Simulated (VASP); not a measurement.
# HPbNO4 in VASP: notebook

The runs below take HPbNO4 through single point, with PBE0, PBE.

Everything below comes from runs of VASP 6.6.1. Logs are shortened: lines on timing, memory, paths and dates and some standing lists are left out, and cuts for length are marked.

### 1 The cell of the first run

Symmetry: P2_1, No. 4, monoclinic system. The conventional cell has a = 6.435 Å, b = 4.111 Å, c = 8.338 Å, α = 90.00°, β = 112.11°, γ = 90.00°. H (site symmetry 1) has 1 O at 0.99 Å within 1.3 Å. Pb (site symmetry 1) has 7 O at 2.40 to 3.13 Å and 3 H at 2.84 to 2.99 Å and 1 N at 3.24 Å within 3.3 Å. Within 1.7 Å of N (site symmetry 1) lie 3 O at 1.25 to 1.29 Å. O (site symmetry 1) has 1 H at 0.99 Å within 1.3 Å. Within 1.7 Å of O (site symmetry 1) lie 1 N at 1.25 Å. O (site symmetry 1) has 1 N at 1.26 Å within 1.7 Å. Within 1.7 Å of O (site symmetry 1) lie 1 N at 1.29 Å.

### 2 Single point, PBE0

Input file POSCAR:

```
HPbNO4
1.0
    6.4345300000      0.0000000000      0.0087200000
    0.0000000000      4.1108900000      0.0000000000
   -3.1488400000      0.0000000000      7.7202600000
H Pb N O
2 2 2 8
Direct
    0.2935600000      0.0966200000      0.5119500000
    0.7064400000      0.5966200000      0.4880500000
    0.9850400000      0.6050500000      0.2926400000
    0.0149600000      0.1050400000      0.7073600000
    0.5923000000      0.3658700000      0.7929000000
    0.4077000000      0.8658700000      0.2071000000
    0.1282400000      0.0919800000      0.4567200000
    0.4141900000      0.4619000000      0.8056400000
    0.7804200000      0.4654400000      0.8940100000
    0.5839600000      0.1626200000      0.6732500000
    0.8717600000      0.5919800000      0.5432800000
    0.5858100000      0.9619000000      0.1943600000
    0.2195800000      0.9654400000      0.1059900000
    0.4160400000      0.6626200000      0.3267500000
```

Input file INCAR.step1:

```
SYSTEM = HPbNO4
PREC     = Accurate       ! precision mode
ENCUT    = 520            ! plane-wave cutoff, eV
EDIFF    = 1E-5           ! SCF threshold, eV
ISMEAR   = -1             ! smearing method
SIGMA    = 0.05           ! smearing width, eV
LREAL    = .False.        ! projectors in reciprocal space
LASPH    = .True.         ! aspherical terms in the spheres
NELM     = 80             ! most SCF steps
ALGO     = Normal         ! electronic algorithm
ISIF     = 2              ! what is computed and relaxed
LWAVE    = .True.         ! write WAVECAR
LCHARG   = .False.        ! write CHGCAR
GGA      = PE             ! functional
NBANDS   = 57             ! bands
KPAR     = 2
```

Input file INCAR.step2:

```
SYSTEM = HPbNO4
PREC     = Accurate       ! precision mode
ENCUT    = 520            ! plane-wave cutoff, eV
EDIFF    = 1E-6           ! SCF threshold, eV
ISMEAR   = -1             ! smearing method
SIGMA    = 0.05           ! smearing width, eV
LREAL    = .False.        ! projectors in reciprocal space
LASPH    = .True.         ! aspherical terms in the spheres
NELM     = 80             ! most SCF steps
ALGO     = Normal         ! electronic algorithm
ISIF     = 2              ! what is computed and relaxed
LWAVE    = .False.        ! write WAVECAR
LCHARG   = .False.        ! write CHGCAR
GGA      = PE             ! functional
LHFCALC  = .True.         ! exact exchange
AEXX     = 0.25           ! exact-exchange fraction
PRECFOCK = Fast         
ISTART   = 1            
NBANDS   = 57             ! bands
KPAR     = 2
```

Input file KPOINTS:

```
Automatic mesh
0
Gamma
  2 3 2
  0 0 0
```

Potentials or basis: VASP PAW PBE potentials, release 64 (H, Pb_d, N, O).

Command:

```
$ cat potpaw_PBE.64/H/POTCAR potpaw_PBE.64/Pb_d/POTCAR potpaw_PBE.64/N/POTCAR potpaw_PBE.64/O/POTCAR > POTCAR
$ cp INCAR.step1 INCAR
$ mpirun -np 2 vasp_std > vasp.out
$ cp INCAR.step2 INCAR
$ mpirun -np 2 vasp_std > vasp.out
```

OUTCAR:

```text
SYSTEM = HPbNO4
   PREC = Accurate
   ENCUT = 520
   EDIFF = 1E-6
   ISMEAR = -1
   LREAL = .False.
   LASPH = .True.
   NELM = 80
   ISIF = 2
   GGA = PE
   LHFCALC = .True.
   AEXX = 0.25
   PRECFOCK = Fast
   ISTART = 1

 ion  position               nearest neighbor table
   1  0.294  0.097  0.512-   7 0.99
   2  0.706  0.597  0.488-  11 0.99
   3  0.985  0.605  0.293-   7 2.40  11 2.46   7 2.49  14 2.69  12 2.80  13 2.94   4 3.96   4 3.96

   4  0.015  0.105  0.707-  11 2.40   7 2.46  11 2.49  10 2.69   8 2.80   9 2.94   3 3.96   3 3.96

   5  0.592  0.366  0.793-   8 1.25   9 1.26  10 1.29
   6  0.408  0.866  0.207-  12 1.25  13 1.26  14 1.29
   7  0.128  0.092  0.457-   1 0.99   3 2.40   4 2.46   3 2.49
   8  0.414  0.462  0.806-   5 1.25   4 2.80
   9  0.780  0.465  0.894-   5 1.26   4 2.94
  10  0.584  0.163  0.673-   5 1.29   4 2.69
  11  0.872  0.592  0.543-   2 0.99   4 2.40   3 2.46   4 2.49
  12  0.586  0.962  0.194-   6 1.25   3 2.80
  13  0.220  0.965  0.106-   6 1.26   3 2.94
  14  0.416  0.663  0.327-   6 1.29   3 2.69

  LATTYP: Found a simple monoclinic cell.
 ALAT       =     6.4345359086
 B/A-ratio  =     0.6388790207
 C/A-ratio  =     1.2957767426
 COS(beta)  =    -0.3764067355

  Lattice vectors:

 A1 = (   6.4345300000,   0.0000000000,   0.0087200000)
 A2 = (   0.0000000000,   4.1108900000,   0.0000000000)
 A3 = (  -3.1488400000,   0.0000000000,   7.7202600000)

Analysis of symmetry for initial positions (statically):
=====================================================================
 Subroutine PRICEL returns:
 Original cell was already a primitive cell.

 Routine SETGRP: Setting up the symmetry group for a
 simple monoclinic supercell.

 Subroutine GETGRP returns: Found  1 space group operations
 (whereof  1 operations were pure point group operations)
 out of a pool of  4 trial point group operations.

The static configuration has the point symmetry C_1 .

Analysis of symmetry for dynamics (positions and initial velocities):
=====================================================================
 Subroutine PRICEL returns:
 Original cell was already a primitive cell.

 Routine SETGRP: Setting up the symmetry group for a
 simple monoclinic supercell.

 Subroutine GETGRP returns: Found  1 space group operations
 (whereof  1 operations were pure point group operations)
 out of a pool of  4 trial point group operations.

The dynamic configuration has the point symmetry C_1 .

 Subroutine INISYM returns: Found  1 space group operations
 (whereof  1 operations are pure point group operations),
 and found     1 'primitive' translations

----------------------------------------------------------------------------------------

                                     Primitive cell

  volume of cell :     204.3265

  direct lattice vectors                    reciprocal lattice vectors
     6.434530000  0.000000000  0.008720000     0.155325652  0.000000000  0.063352222
     0.000000000  4.110890000  0.000000000     0.000000000  0.243256326  0.000000000
    -3.148840000  0.000000000  7.720260000    -0.000175440  0.000000000  0.129457760

  length of vectors
     6.434535909  4.110890000  8.337721980     0.167748509  0.243256326  0.129457879

  position of ions in fractional coordinates (direct lattice)
     0.293560000  0.096620000  0.511950000
     0.706440000  0.596620000  0.488050000
     0.985040000  0.605050000  0.292640000
     0.014960000  0.105040000  0.707360000
     0.592300000  0.365870000  0.792900000
     0.407700000  0.865870000  0.207100000
     0.128240000  0.091980000  0.456720000
     0.414190000  0.461900000  0.805640000
     0.780420000  0.465440000  0.894010000
     0.583960000  0.162620000  0.673250000
[... 33 lines left out ...]
     0.077662826  0.000000000  0.031676111     0.500000000  0.000000000 -0.000000000
     0.000000000  0.081085442  0.000000000     0.000000000  0.333333333  0.000000000
    -0.000087720  0.000000000  0.064728880    -0.000000000  0.000000000  0.500000000

  Length of vectors
     0.083874254  0.081085442  0.064728940

  Shift w.r.t. Gamma in fractional coordinates (k-lattice)
     0.000000000  0.000000000  0.000000000

 Subroutine IBZKPT returns following result:
 ===========================================

 Found      8 irreducible k-points:

 Following reciprocal coordinates:
            Coordinates               Weight
  0.000000  0.000000  0.000000      1.000000
  0.500000  0.000000  0.000000      1.000000
  0.000000  0.333333  0.000000      2.000000
  0.500000  0.333333  0.000000      2.000000
  0.000000  0.000000  0.500000      1.000000
  0.500000  0.000000  0.500000      1.000000
  0.000000  0.333333  0.500000      2.000000
  0.500000  0.333333  0.500000      2.000000
   k-points           NKPTS =      8   k-points in BZ     NKDIM =     12   number of bands    NBANDS=     57
   number of dos      NEDOS =    301   number of ions     NIONS =     14
   total plane-waves  NPLWV =  98304
   dimension x,y,z NGX =    48 NGY =   32 NGZ =   64
   dimension x,y,z NGXF=    96 NGYF=   64 NGZF=  128
   ions per type =               2   2   2   8
   NGX,Y,Z   is equivalent  to a cutoff of  12.40, 12.94, 12.76 a.u.
   NGXF,Y,Z  is equivalent  to a cutoff of  24.80, 25.88, 25.52 a.u.
 SYSTEM =  HPbNO4
   PREC   = accura    normal or accurate (medium, high low for compatibility)
   ISTART =      1    job   : 0-new  1-cont  2-samecut
   ICHARG =      0    charge: 1-file 2-atom 10-const
   ISPIN  =      1    spin polarized calculation?
   LNONCOLLINEAR =      F non collinear calculations
   LSORBIT =      F    spin-orbit coupling
   LASPH  =      T    aspherical Exc in radial PAW
   ENCUT  =  520.0 eV  38.22 Ry    6.18 a.u.  11.96  7.64 15.50*2*pi/ulx,y,z
   NELM   =     80;   NELMIN=  2; NELMDL=  0     # of ELM steps
   EDIFF  = 0.1E-05   stopping-criterion for ELM
   LREAL  =      F    real-space projection
   EDIFFG = 0.1E-04   stopping-criterion for IOM
   NSW    =      0    number of steps for IOM
   IBRION =     -1    ionic relax: 0-MD 1-quasi-New 2-CG
   NFREE  =      0    steps in history (QN), initial steepest desc. (CG)
   ISIF   =      2    stress and relaxation
   ISYM   =      3    0-nonsym 1-usesym 2-fastsym
   POTIM  = 0.5000    time-step for ionic-motion
   TEBEG  =    0.0;   TEEND  =   0.0 temperature during run
   PSTRESS=    0.0 pullay stress
   NELECT =      88.0000    total number of electrons
   NUPDOWN=      -1.0000    fix difference up-down
   EMIN   =  10.00;   EMAX   =-10.00  energy-range for DOS
   EFERMI =   0.00;   METHOD = LEGACY
   ISMEAR =    -1;   SIGMA  =   0.05  broadening in eV -4-tet -1-fermi 0-gaus
   EFERMI_NEDOS =   21; number of points for ismear=-14 and -15
   IALGO  =     38    algorithm
   IMIX   =      1    mixing-type and parameters
     AMIX     =   0.40;   BMIX     =  1.00
     AMIX_MAG =   1.60;   BMIX_MAG =  1.00
  volume/ion in A,a.u.               =      14.59        98.49
  Fermi-wavevector in a.u.,A,eV,Ry     =   1.236310  2.336288 20.796007  1.528463
  Thomas-Fermi vector in A             =   2.370924
   LORBIT       =      0    0 simple, 1 ext, 2 COOP (PROOUT), +10 PAW based schemes
   GGA     = PE    functional components
   LHFCALC =     T    Hartree Fock is set to
   PRECFOCK=fast      Normal, Fast or Accurate (Low or Medium for compatibility)
   ENCUT4O =  -1.0   cutoff for four orbital integrals eV
   NKREDX  =     1    reduce k-point grid by
   NKREDY  =     1    reduce k-point grid by
   NKREDZ  =     1    reduce k-point grid by
   AEXX    =    0.2500 exact exchange contribution
   HFSCREEN=    0.0000 screening length (either q_TF or 0.3 A-1)
   HFSCREENC=   0.0000 screening length for correlation (either q_TF or 0.3 A-1)
   ENCUTFOCK=  -1.0 apply spherical cutoff to Coloumb kernel
   IVDW    =     0    specifies the selected vdW correction
   LEPSILON=     F    determine dielectric tensor
   LRPA    =     F    only Hartree local field effects (RPA)
 non-spin polarized calculation
  energy-cutoff  :      520.00
  volume of cell :      204.33
 maximum number of plane-waves:      5526
 NGX is ok and might be reduce to    48

 number of electron      87.9999993 magnetization

 Free energy of the ion-electron system (eV)
  ---------------------------------------------------
  ext. energy  EPLUGINS =         0.00000000
  ---------------------------------------------------
  free energy    TOTEN  =      -109.99674796 eV

  energy without entropy =     -109.99674796  energy(sigma->0) =     -109.99674796

 E-fermi :   0.3385     XC(G=0):  -6.7292

 val. band max:       -0.7742129604   @ k =   0.5000   0.0000   0.0000
 cond. band min:       4.7362538166   @ k =   0.5000   0.3333   0.5000
 fundamental gap:      5.5104667769
 Fermi energy:         0.3385488685

 k-point     1 :       0.0000    0.0000    0.0000
  band No.  band energies     occupation
      1     -28.5091      2.00000
      2     -28.4939      2.00000
      3     -22.8002      2.00000
      4     -22.7892      2.00000
      5     -22.4688      2.00000
      6     -22.4175      2.00000
[... 461 lines left out ...]
     55      11.1742      0.00000
     56      11.1855      0.00000
 [bands above 56 left out]

------------------------ aborting loop because EDIFF is reached ----------------------------------------

  FORCE on cell =-STRESS in cart. coord.  units (eV):
  Direction    XX          YY          ZZ          XY          YZ          ZX
  --------------------------------------------------------------------------------------
  -------------------------------------------------------------------------------------
  Total       -5.8662682     -3.5546840     -4.2825973      0.0000164      0.0001296     -0.5773448
  in kB      -45.9989481    -27.8732101    -33.5809687      0.0001285      0.0010165     -4.5271119
  external PRESSURE =     -35.8177089 kB  Pullay stress =       0.0000000 kB

 VOLUME and BASIS-vectors are now :
 -----------------------------------------------------------------------------
  energy-cutoff  :      520.00
  volume of cell :      204.33
      direct lattice vectors                 reciprocal lattice vectors
     6.434530000  0.000000000  0.008720000     0.155325652  0.000000000  0.063352222
     0.000000000  4.110890000  0.000000000     0.000000000  0.243256326  0.000000000
    -3.148840000  0.000000000  7.720260000    -0.000175440  0.000000000  0.129457760

 POSITION                                       TOTAL-FORCE (eV/Angst)
 -----------------------------------------------------------------------------------
      0.27687      0.39719      3.95495        -0.424878     -0.010898     -0.212706
      3.00882      2.45264      3.77403         0.424887     -0.010907      0.212709
      5.41679      2.48729      2.26785        -0.030447      0.044447      0.268815
     -2.13110      0.43181      5.46113         0.030436      0.044564     -0.268838
      1.31446      1.50405      6.12656         0.026310     -0.030853     -0.074254
      1.97123      3.55950      1.60242        -0.026308     -0.030886      0.074280
     -0.61297      0.37812      3.52712         0.299206     -0.025503      0.184173
      0.12829      1.89882      6.22336         0.889226     -0.329792     -0.108801
      2.20654      1.91337      6.90879        -0.676293     -0.336190     -0.623879
      1.63755      0.66851      5.20276        -0.210851      0.688745      0.765012
      3.89866      2.43356      4.20186        -0.299210     -0.025537     -0.184148
      3.15740      3.95427      1.50562        -0.889233     -0.329777      0.108788
      1.07915      3.96882      0.82019         0.676299     -0.336178      0.623864
      1.64814      2.72396      2.52622         0.210857      0.688767     -0.765015
 -----------------------------------------------------------------------------------
    total drift:                               -0.000024      0.003496     -0.000009

  FREE ENERGIE OF THE ION-ELECTRON SYSTEM (eV)
  ---------------------------------------------------
  free  energy   TOTEN  =      -109.9967479648 eV

  energy  without entropy=     -109.9967479647  energy(sigma->0) =     -109.99674796
```

It took 21 min on 2 MPI ranks of AMD EPYC 7R13 (Zen 3), shared host; peak memory 0.38 GiB.

What came out:

```
Free energy            : -109.9967 eV
Pressure               : -3.6 GPa
Largest force          : 1.051 eV/Å
Band gap on the k mesh : 5.51 eV (least direct gap 5.66 eV)
```

Forces on the atoms (eV/Å):
```
H   -0.425 -0.011 -0.213
H    0.425 -0.011  0.213
Pb  -0.030  0.044  0.269
Pb   0.030  0.045 -0.269
N    0.026 -0.031 -0.074
N   -0.026 -0.031  0.074
O    0.299 -0.026  0.184
O    0.889 -0.330 -0.109
O   -0.676 -0.336 -0.624
O   -0.211  0.689  0.765
O   -0.299 -0.026 -0.184
O   -0.889 -0.330  0.109
O    0.676 -0.336  0.624
O    0.211  0.689 -0.765
```

Levels at points of the mesh, in eV from the valence-band top:
| k point | band 41 | band 42 | band 43 | band 44 | band 45 | band 46 | band 47 | band 48 |
| --- | --- | --- | --- | --- | --- | --- | --- | --- |
| (0.00, 0.00, 0.00) | -1.53 | -0.77 | -0.69 | -0.10 | 5.56 | 5.81 | 6.64 | 6.96 |
| (0.50, 0.00, 0.00) | -1.28 | -1.02 | -0.78 | 0.00 | 5.87 | 5.91 | 6.02 | 6.52 |
| (0.00, 0.00, 0.50) | -1.48 | -0.80 | -0.79 | -0.11 | 5.77 | 5.78 | 6.62 | 6.73 |
| (0.50, 0.00, 0.50) | -1.33 | -0.87 | -0.84 | -0.11 | 5.70 | 5.87 | 6.47 | 6.69 |

Caveat: the k points lie up to 0.53 Å⁻¹ apart; the standard files for N, O and F lose accuracy on very short bonds; the PAW data sets were made with another functional, which shifts forces and pressure a little; spin-orbit coupling is left out, which moves the levels of the heavy elements. A k mesh can miss the band edges.

### 3 Single point, PBE

Input file INCAR:

```
ALGO = Normal
EDIFF = 1E-6
ENCUT = 520
GGA = PE
ISIF = 2
ISMEAR = -1
LASPH = T
LCHARG = F
LREAL = F
LWAVE = F
NBANDS = 57
NELM = 100
PREC = Accurate
SIGMA = 0.05
```

Input file KPOINTS:

```
k-points
0
Gamma
  4 5 3
```

POSCAR, as its differences from that of step 2:

```diff
@@ -10,4 +10,4 @@
     0.7064400000      0.5966200000      0.4880500000
-    0.9850400000      0.6050500000      0.2926400000
-    0.0149600000      0.1050400000      0.7073600000
+    0.9850400000      0.6050450000      0.2926400000
+    0.0149600000      0.1050450000      0.7073600000
     0.5923000000      0.3658700000      0.7929000000
```

Potentials or basis: VASP PAW PBE potentials, release 64 (H, Pb_d, N, O).

Command:

```
$ cat potpaw_PBE.64/H/POTCAR potpaw_PBE.64/Pb_d/POTCAR potpaw_PBE.64/N/POTCAR potpaw_PBE.64/O/POTCAR > POTCAR
$ mpirun -np 1 vasp_std > vasp.out
```

OUTCAR:

```text
EDIFF = 1E-6
   ENCUT = 520
   GGA = PE
   ISIF = 2
   ISMEAR = -1
   LASPH = T
   LREAL = F
   NELM = 100
   PREC = Accurate

 ion  position               nearest neighbor table
   1  0.294  0.097  0.512-   7 0.99
   2  0.706  0.597  0.488-  11 0.99
   3  0.985  0.605  0.293-   7 2.40  11 2.46   7 2.49  14 2.69  12 2.80  13 2.94   4 3.96   4 3.96

   4  0.015  0.105  0.707-  11 2.40   7 2.46  11 2.49  10 2.69   8 2.80   9 2.94   3 3.96   3 3.96
[... 1477 lines left out ...]
 -----------------------------------------------------------------------------
  energy-cutoff  :      520.00
  volume of cell :      204.33
      direct lattice vectors                 reciprocal lattice vectors
     6.434530000  0.000000000  0.008720000     0.155325652  0.000000000  0.063352222
     0.000000000  4.110890000  0.000000000     0.000000000  0.243256326  0.000000000
    -3.148840000  0.000000000  7.720260000    -0.000175440  0.000000000  0.129457760

 POSITION                                       TOTAL-FORCE (eV/Angst)
 -----------------------------------------------------------------------------------
      0.27687      0.39719      3.95495         0.092151      0.002158      0.043836
      3.00882      2.45264      3.77403        -0.092151      0.002158     -0.043836
      5.41679      2.48727      2.26785        -0.008149     -0.004174     -0.011531
     -2.13110      0.43183      5.46113         0.008149     -0.004174      0.011531
      1.31446      1.50405      6.12656         0.009046     -0.038227     -0.040791
      1.97123      3.55950      1.60242        -0.009046     -0.038227      0.040791
     -0.61297      0.37812      3.52712        -0.067250     -0.000165     -0.037355
      0.12829      1.89882      6.22336        -0.393142      0.121803      0.024487
      2.20654      1.91337      6.90879         0.293416      0.127505      0.250729
      1.63755      0.66851      5.20276         0.078363     -0.208901     -0.233521
      3.89866      2.43356      4.20186         0.067250     -0.000165      0.037355
      3.15740      3.95427      1.50562         0.393142      0.121803     -0.024487
      1.07915      3.96882      0.82019        -0.293416      0.127505     -0.250729
      1.64814      2.72396      2.52622        -0.078363     -0.208901      0.233521
 -----------------------------------------------------------------------------------
    total drift:                                0.000003      0.001063     -0.000006

  FREE ENERGIE OF THE ION-ELECTRON SYSTEM (eV)
  ---------------------------------------------------
  free  energy   TOTEN  =       -81.2592000784 eV

  energy  without entropy=      -81.2592000784  energy(sigma->0) =      -81.25920008
```

stdout:

```text
POSCAR found type information on POSCAR H PbN O
 POSCAR found :  4 types and      14 ions
 scaLAPACK will be used
 LDA part: xc-table for (Slater+PW92), standard interpolation
 POSCAR, INCAR and KPOINTS ok, starting setup
 FFT: planning ... GRIDC
 FFT: planning ... GRID_SOFT
 FFT: planning ... GRID
 WAVECAR not read
 entering main loop
```

Run time: 7.2 min. Hardware: 1 thread of Intel Xeon 8481C, shared host; peak memory 0.43 GiB.

Results:

```
Free energy            : -81.2592 eV
Pressure               : 0.6 GPa
Largest force          : 0.412 eV/Å
Band gap on the k mesh : 3.27 eV (least direct gap 3.36 eV)
```

Forces on the atoms (eV/Å):
```
H    0.092  0.002  0.044
H   -0.092  0.002 -0.044
Pb  -0.008 -0.004 -0.012
Pb   0.008 -0.004  0.012
N    0.009 -0.038 -0.041
N   -0.009 -0.038  0.041
O   -0.067  0.000 -0.037
O   -0.393  0.122  0.024
O    0.293  0.128  0.251
O    0.078 -0.209 -0.234
O    0.067  0.000  0.037
O    0.393  0.122 -0.024
O   -0.293  0.128 -0.251
O   -0.078 -0.209  0.234
```

Caveat: the standard files for N, O and F lose accuracy on very short bonds; spin-orbit coupling is left out, which moves the levels of the heavy elements. A k mesh can miss the band edges.

[end of part 1 of 2]
